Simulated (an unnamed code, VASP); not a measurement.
As: VASP beside the unnamed code

```
As
1.0
     2.66759    0.00000    0.00000
     0.00000    5.60473    0.00000
     0.00000    0.00000    7.52215
As
5
Cartesian
  1.3338 4.2354 2.3905
  1.3338 1.3693 2.3905
  1.3338 4.2354 5.1317
  1.3338 1.3693 5.1317
  1.3338 2.8024 0.0000
```

Alike in both runs: task relaxation of cell and atoms; functional PBE; k mesh 14 × 8 × 6; occupations gaussian, width 0.1 eV; no spin polarisation.

```csv
,VASP,unnamed code
version,VASP 6.6.1,unnamed code
potentials or method,"VASP PAW PBE potentials, release 64 (As)","scalar-relativistic, plane waves, PAW"
plane-wave cutoff (eV),600,420
valence electrons in the cell,25,75
```

```csv
,VASP,unnamed code,unnamed code less VASP
"gap on the k mesh at the Fermi level, each at its own relaxed structure (eV)",none,none,-
relaxed volume (Å³/atom),22.45,22.43,-0.014
relaxed length of the cell vector where the two differ most in proportion (Å),7.254,7.244,-0.0097
```

A gap of «none» marks a metal or a gap that the smearing closes. VASP's potentials hold 25 valence electrons a cell and the unnamed code's 75, so a difference there can come from the potentials and not from the codes.

How long it took:

- unnamed code: 5.7 min of wall time on 1 thread of an Arm Neoverse V2, started by `dft run input.yaml --threads 1 --pin off --max-ram 2560MiB --backend cpu --events-out ev --progress --plain --runs-dir out`.

Each time is that of a single run on a host shared with other jobs, which can slow it. The unnamed code's time covers its whole relaxation, of 8 steps. The unnamed code was a development build.
